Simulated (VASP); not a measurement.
LiF: elastic constants with PBEsol

Crystal: LiF.

```
Li F
1.0
     0.00000    1.97091    1.97091
     1.97091    0.00000    1.97091
     1.97091    1.97091    0.00000
Li F
1 1
Direct
  0.00000 0.00000 0.00000
  0.50000 0.50000 0.50000
```

```yaml
Program: VASP 6.6.1
Task: elastic constants
Functional: PBEsol
Potentials_or_basis: VASP PAW PBE potentials, release 64 (Li_sv, F)
Cutoff: 600 eV
k_mesh: 10 × 10 × 10
Occupations: gaussian, width 0.01 eV
Spin: no spin polarisation
Dipole_correction: no
Ions_in_elastic_constants: relaxed
Further_INCAR_settings: ALGO = Normal; EDIFF = 1e-08; IBRION = 6; POTIM = 0.015; NSW = 1; ISIF = 3
```

```
Elastic constants C11, C12, C44                         : 162, 50, 65 GPa
Voigt bulk modulus                                      : 88 GPa
Highest phonon frequency at Γ, LO-TO splitting left out : 353 cm⁻¹
```

Phonon frequencies in cm⁻¹ (negative: imaginary):
| q point | frequencies |
| --- | --- |
| (0.000, 0.000, 0.000) | 0 0 0 353 353 353 |

Elastic tensor in Voigt notation (GPa, in the Cartesian axes of the cell as first typed):
```
162  50  50   0   0   0
 50 162  50   0   0   0
 50  50 162   0   0   0
  0   0   0  65   0   0
  0   0   0   0  65   0
  0   0   0   0   0  65
```

Clamped-ion elastic tensor (GPa):
```
162  50  50   0   0   0
 50 162  50   0   0   0
 50  50 162   0   0   0
  0   0   0  65   0   0
  0   0   0   0  65   0
  0   0   0   0   0  65
```

It took 3.3 min on 1 thread of Intel(R) Xeon(R) Platinum 8488C (Sapphire Rapids) (shared host), peak memory 0.22 GiB.

Pressure term: the cell is under a pressure of 3.5 GPa, the mean of the first three numbers on OUTCAR's first "in kB" line. VASP's IBRION = 6 tables leave the pressure out of the nine constants of the upper-left block (C11, C12, …, C33). This is a convention, and it matters only for a stressed cell: the moduli and the test of stability need the slopes of stress against strain, which include it. So 3.5 GPa was added to those nine, and the others, such as C44, are unchanged. That makes C11 162 GPa in place of 159, and the Voigt bulk modulus 88 GPa in place of 84.

Caveat: the cell is under stress, which shifts elastic constants; the cutoff is under 1.25 times the usual one of these potentials, so pressure, stress and relaxed cells hold a basis-set (Pulay) error; the PAW data sets were made with another functional, which shifts forces and pressure a little.
